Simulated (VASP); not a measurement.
# W (Im-3m) in VASP: single point with PBE

Aim: the single point of W with PBE.

Program: VASP 6.6.1. These are calculated values, not measurements. Logs are shortened: lines on timing, memory, paths and dates and some standing lists are left out, and cuts for length are marked.

## Step 1: The cell of the first run

The structure is cubic, space group Im-3m (No. 229). The conventional cell has a = 3.165 Å, b = 3.165 Å, c = 3.165 Å, α = 90.00°, β = 90.00°, γ = 90.00°. Within 3.6 Å of W (site symmetry m-3m) lie 14 W at 2.74 to 3.16 Å.

## Step 2: Single point, PBE

POSCAR

```
W
1.0
   -1.5823450000      1.5823450000      1.5823450000
    1.5823450000     -1.5823450000      1.5823450000
    1.5823450000      1.5823450000     -1.5823450000
W
1
Direct
    0.0000000000      0.0000000000      0.0000000000
```

INCAR.step1

```
PREC = Accurate ; ENCUT = 400
EDIFF = 1E-6 ; ISMEAR = -1
SIGMA = 0.03 ; LREAL = False
LASPH = True ; NELM = 120
ALGO = Normal ; ISIF = 2
LWAVE = False ; LCHARG = True
LMAXMIX = 4 ; GGA = PE
NBANDS = 13 ; GGA_COMPAT = False
NEDOS = 2001 ; LORBIT = 11
```

KPOINTS.step1

```
Automatic mesh
0
Gamma
  17 17 17
```

INCAR.step2

```
PREC = Accurate ; ENCUT = 400
EDIFF = 1E-6 ; ISMEAR = -5
SIGMA = 0.03 ; LREAL = False
LASPH = True ; NELM = 120
ALGO = Normal ; ISIF = 2
LWAVE = False ; LCHARG = False
LMAXMIX = 4 ; GGA = PE
LORBIT = 10 ; NEDOS = 2001
ICHARG = 11 ; GGA_COMPAT = False
```

KPOINTS.step2

```
Automatic mesh
0
Gamma
  26 26 26
```

Potentials or basis: VASP PAW PBE potentials, release 64 (W_sv).

The run is started by

```
$ cat potpaw_PBE.64/W_sv/POTCAR > POTCAR
$ cp INCAR.step1 INCAR
$ cp KPOINTS.step1 KPOINTS
$ mpirun -np 1 vasp_std > vasp.out
$ cp INCAR.step2 INCAR
$ cp KPOINTS.step2 KPOINTS
$ mpirun -np 1 vasp_std > vasp.out
```

OUTCAR:

```text
PREC = Accurate
   ENCUT = 400
   EDIFF = 1E-6
   ISMEAR = -5
   LREAL = False
   LASPH = True
   NELM = 120
   ISIF = 2
   GGA = PE
   LORBIT = 10
   ICHARG = 11

 ion  position               nearest neighbor table
   1  0.000  0.000  0.000-

  LATTYP: Found a body centered cubic cell.
 ALAT       =     3.1646900000

  Lattice vectors:

 A1 = (  -1.5823450000,   1.5823450000,   1.5823450000)
 A2 = (   1.5823450000,  -1.5823450000,   1.5823450000)
 A3 = (   1.5823450000,   1.5823450000,  -1.5823450000)

Analysis of symmetry for initial positions (statically):
=====================================================================
 Subroutine PRICEL returns:
 Original cell was already a primitive cell.

 Routine SETGRP: Setting up the symmetry group for a
 body centered cubic supercell.

 Subroutine GETGRP returns: Found 48 space group operations
 (whereof 48 operations were pure point group operations)
 out of a pool of 48 trial point group operations.

The static configuration has the point symmetry O_h .

Analysis of symmetry for dynamics (positions and initial velocities):
=====================================================================
 Subroutine PRICEL returns:
 Original cell was already a primitive cell.

 Routine SETGRP: Setting up the symmetry group for a
 body centered cubic supercell.

 Subroutine GETGRP returns: Found 48 space group operations
 (whereof 48 operations were pure point group operations)
 out of a pool of 48 trial point group operations.

The dynamic configuration has the point symmetry O_h .

 Subroutine INISYM returns: Found 48 space group operations
 (whereof 48 operations are pure point group operations),
 and found     1 'primitive' translations

----------------------------------------------------------------------------------------

                                     Primitive cell

  volume of cell :      15.8476

  direct lattice vectors                    reciprocal lattice vectors
    -1.582345000  1.582345000  1.582345000     0.000000000  0.315986716  0.315986716
     1.582345000 -1.582345000  1.582345000     0.315986716  0.000000000  0.315986716
     1.582345000  1.582345000 -1.582345000     0.315986716  0.315986716  0.000000000

  length of vectors
     2.740701935  2.740701935  2.740701935     0.446872699  0.446872699  0.446872699

  position of ions in fractional coordinates (direct lattice)
     0.000000000  0.000000000  0.000000000

  ion indices of the primitive-cell ions
   primitive index   ion index
                 1           1

----------------------------------------------------------------------------------------

 KPOINTS: Automatic mesh

Automatic generation of k-mesh.
 Grid dimensions read from file:
 generate k-points for:   26   26   26

 Generating k-lattice:

  Cartesian coordinates                     Fractional coordinates (reciprocal lattice)
     0.000000000  0.012153335  0.012153335     0.038461538  0.000000000  0.000000000
     0.012153335  0.000000000  0.012153335     0.000000000  0.038461538  0.000000000
     0.012153335  0.012153335  0.000000000     0.000000000  0.000000000  0.038461538

  Length of vectors
     0.017187412  0.017187412  0.017187412

  Shift w.r.t. Gamma in fractional coordinates (k-lattice)
     0.000000000  0.000000000  0.000000000

 TETIRR: Found  21036 inequivalent tetrahedra from   105456

 Subroutine IBZKPT returns following result:
 ===========================================

 Found    511 irreducible k-points:

 Following reciprocal coordinates:
            Coordinates               Weight
  0.000000  0.000000  0.000000      1.000000
  0.038462  0.000000  0.000000     12.000000
  0.076923  0.000000  0.000000     12.000000
  0.115385  0.000000  0.000000     12.000000
  0.153846  0.000000  0.000000     12.000000
  0.192308  0.000000  0.000000     12.000000
[... 16 lines left out ...]
  0.346154  0.038462  0.000000     48.000000
  0.384615  0.038462  0.000000     48.000000
 [... further k-points ...]
   k-points           NKPTS =    511   k-points in BZ     NKDIM =    511   number of bands    NBANDS=     11
   number of dos      NEDOS =   2001   number of ions     NIONS =      1
   total plane-waves  NPLWV =   5832
   dimension x,y,z NGX =    18 NGY =   18 NGZ =   18
   dimension x,y,z NGXF=    36 NGYF=   36 NGZF=   36
   ions per type =               1
   NGX,Y,Z   is equivalent  to a cutoff of  10.92, 10.92, 10.92 a.u.
   NGXF,Y,Z  is equivalent  to a cutoff of  21.84, 21.84, 21.84 a.u.
 SYSTEM =  unknown system
   PREC   = accura    normal or accurate (medium, high low for compatibility)
   ISTART =      0    job   : 0-new  1-cont  2-samecut
   ICHARG =     11    charge: 1-file 2-atom 10-const
   ISPIN  =      1    spin polarized calculation?
   LNONCOLLINEAR =      F non collinear calculations
   LSORBIT =      F    spin-orbit coupling
   LASPH  =      T    aspherical Exc in radial PAW
   ENCUT  =  400.0 eV  29.40 Ry    5.42 a.u.   4.47  4.47  4.47*2*pi/ulx,y,z
   NELM   =    120;   NELMIN=  2; NELMDL=  0     # of ELM steps
   EDIFF  = 0.1E-05   stopping-criterion for ELM
   LREAL  =      F    real-space projection
   EDIFFG = 0.1E-04   stopping-criterion for IOM
   NSW    =      0    number of steps for IOM
   IBRION =     -1    ionic relax: 0-MD 1-quasi-New 2-CG
   NFREE  =      0    steps in history (QN), initial steepest desc. (CG)
   ISIF   =      2    stress and relaxation
   ISYM   =      2    0-nonsym 1-usesym 2-fastsym
   POTIM  = 0.5000    time-step for ionic-motion
   TEBEG  =    0.0;   TEEND  =   0.0 temperature during run
   PSTRESS=    0.0 pullay stress
   NELECT =      14.0000    total number of electrons
   NUPDOWN=      -1.0000    fix difference up-down
   EMIN   =  10.00;   EMAX   =-10.00  energy-range for DOS
   EFERMI =   0.00;   METHOD = LEGACY
   ISMEAR =    -5;   SIGMA  =   0.03  broadening in eV -4-tet -1-fermi 0-gaus
   EFERMI_NEDOS =   21; number of points for ismear=-14 and -15
   IALGO  =     38    algorithm
   IMIX   =      4    mixing-type and parameters
     AMIX     =   0.40;   BMIX     =  1.00
     AMIX_MAG =   1.60;   BMIX_MAG =  1.00
  volume/ion in A,a.u.               =      15.85       106.94
  Fermi-wavevector in a.u.,A,eV,Ry     =   1.570832  2.968442 33.572544  2.467512
  Thomas-Fermi vector in A             =   2.672506
   LORBIT       =     10    0 simple, 1 ext, 2 COOP (PROOUT), +10 PAW based schemes
   GGA     = PE    functional components
   LHFCALC =     F    Hartree Fock is set to
   AEXX    =    0.0000 exact exchange contribution
   IVDW    =     0    specifies the selected vdW correction
   LEPSILON=     F    determine dielectric tensor
   LRPA    =     F    only Hartree local field effects (RPA)
 non-spin polarized calculation
 Fermi weights with tetrahedron method with Bloechl corrections
  energy-cutoff  :      400.00
  volume of cell :       15.85
 maximum number of plane-waves:       321
 NGX is ok and might be reduce to    18

 number of electron      14.0000001 magnetization

 Free energy of the ion-electron system (eV)
  ---------------------------------------------------
  ext. energy  EPLUGINS =         0.00000000
  ---------------------------------------------------
  free energy    TOTEN  =       -12.94873617 eV

  energy without entropy =      -12.94873617  energy(sigma->0) =      -12.94873617

 E-fermi :  11.4793     XC(G=0): -13.6433

 val. band max:       11.5155069220   @ k =   0.4231   0.0385   0.0000
 cond. band min:      11.4534989457   @ k =  -0.2692   0.3462   0.1923
 fundamental gap:     -0.0620079764
 Fermi energy:        11.4793415407

 k-point     1 :       0.0000    0.0000    0.0000
  band No.  band energies     occupation
      1     -62.7402      2.00000
      2     -26.3006      2.00000
      3     -26.3006      2.00000
      4     -26.3006      2.00000
      5       1.8083      2.00000
      6      10.2156      2.00000
      7      10.2156      2.00000
      8      10.2156      2.00000
      9      13.7083      0.00000
     10      13.7083      0.00000
     11      25.9660      0.00000

 k-point     2 :       0.0385    0.0000    0.0000
  band No.  band energies     occupation
      1     -62.7383      2.00000
      2     -26.3210      2.00000
      3     -26.3070      2.00000
      4     -26.3007      2.00000
      5       1.8805      2.00000
      6      10.1711      2.00000
      7      10.2065      2.00000
      8      10.2849      2.00000
      9      13.6339      0.00000
     10      13.7084      0.00000
     11      26.0318      0.00000

 k-point     3 :       0.0769    0.0000    0.0000
  band No.  band energies     occupation
      1     -62.7326      2.00000
      2     -26.3803      2.00000
      3     -26.3255      2.00000
      4     -26.3010      2.00000
      5       2.0935      2.00000
      6      10.0430      2.00000
      7      10.1723      2.00000
      8      10.4920      2.00000
      9      13.4436      0.00000
     10      13.7108      0.00000
     11      26.2053      0.00000

 k-point     4 :       0.1154    0.0000    0.0000
  band No.  band energies     occupation
      1     -62.7235      2.00000
      2     -26.4746      2.00000
      3     -26.3551      2.00000
      4     -26.3014      2.00000
      5       2.4354      2.00000
      6       9.8456      2.00000
      7      10.0958      2.00000
      8      10.8333      2.01227
      9      13.2175      0.00000
     10      13.7200      0.00000
     11      26.4484      0.00000

 k-point     5 :       0.1538    0.0000    0.0000
  band No.  band energies     occupation
      1     -62.7114      2.00000
      2     -26.5971      2.00000
      3     -26.3938      2.00000
      4     -26.3021      2.00000
      5       2.8853      2.00000
      6       9.5987      2.00000
      7       9.9630      2.00000
      8      11.3034      1.64255
      9      13.0436      0.00000
     10      13.7426      0.00000
     11      26.6662      0.00000
[... 211 lines left out ...]
 k-point    21 :       0.2692    0.0385    0.0000
  band No.  band energies     occupation
      1     -62.6564      2.00000
      2     -27.1254      2.00000
      3     -26.5653      2.00000
      4     -26.3127      2.00000
      5       4.7334      2.00000
      6       8.6395      2.00000
      7       9.5687      2.00000
      8      13.1602      0.00000
      9      13.9046      0.00000
     10      14.0720      0.00000
     11      25.6000      0.00000

 k-point    22 :       0.3077    0.0385   -0.0000
  band No.  band energies     occupation
      1     -62.6413      2.00000
      2     -27.2637      2.00000
      3     -26.6132      2.00000
      4     -26.3137      2.00000
      5       5.0469      2.00000
      6       8.4048      2.00000
      7       9.8285      2.00000
      8      13.3551      0.00000
      9      14.1924      0.00000
     10      14.7907      0.00000
     11      24.8645      0.00000

 k-point    23 :       0.3462    0.0385    0.0000
  band No.  band energies     occupation
      1     -62.6280      2.00000
      2     -27.3835      2.00000
      3     -26.6550      2.00000
      4     -26.3145      2.00000
      5       5.2017      2.00000
      6       8.2075      2.00000
      7      10.3077      2.00000
      8      13.5328      0.00000
      9      14.3217      0.00000
     10      15.6903      0.00000
     11      24.1648      0.00000

 k-point    24 :       0.3846    0.0385    0.0000
  band No.  band energies     occupation
      1     -62.6172      2.00000
      2     -27.4788      2.00000
      3     -26.6885      2.00000
      4     -26.3152      2.00000
      5       5.2448      2.00000
      6       8.0542      2.00000
      7      10.9170      2.02989
      8      13.6416      0.00000
      9      14.4552      0.00000
     10      16.5356      0.00000
     11      23.5279      0.00000

 [... further k-points ...]

------------------------ aborting loop because EDIFF is reached ----------------------------------------

  FORCE on cell =-STRESS in cart. coord.  units (eV):
  Direction    XX          YY          ZZ          XY          YZ          ZX
  --------------------------------------------------------------------------------------
  -------------------------------------------------------------------------------------
  Total        0.6188597      0.6188597      0.6188597      0.0000000      0.0000000      0.0000000
  in kB       62.5661295     62.5661295     62.5661295      0.0000000      0.0000000      0.0000000
  external PRESSURE =      62.5661295 kB  Pullay stress =       0.0000000 kB

 VOLUME and BASIS-vectors are now :
 -----------------------------------------------------------------------------
  energy-cutoff  :      400.00
  volume of cell :       15.85
      direct lattice vectors                 reciprocal lattice vectors
    -1.582345000  1.582345000  1.582345000     0.000000000  0.315986716  0.315986716
     1.582345000 -1.582345000  1.582345000     0.315986716  0.000000000  0.315986716
     1.582345000  1.582345000 -1.582345000     0.315986716  0.315986716  0.000000000

 POSITION                                       TOTAL-FORCE (eV/Angst)
 -----------------------------------------------------------------------------------
      0.00000      0.00000      0.00000         0.000000     -0.000000      0.000000
 -----------------------------------------------------------------------------------
    total drift:                               -0.000000     -0.000000      0.000000

  FREE ENERGIE OF THE ION-ELECTRON SYSTEM (eV)
  ---------------------------------------------------
  free  energy   TOTEN  =       -12.9487361674 eV

  energy  without entropy=      -12.9487361674  energy(sigma->0) =      -12.94873617

 total charge

# of ion       s       p       d       tot
------------------------------------------
    1        2.402   6.345   3.350  12.096
```

Run time: 67 s. Hardware: 1 thread of Intel Xeon 8481C, shared host; peak memory 0.21 GiB.

Results:

```
Valence electrons inside the program's atomic spheres : W 12.10
```

Caveat: spin-orbit coupling is left out, which moves the levels of the heavy elements.
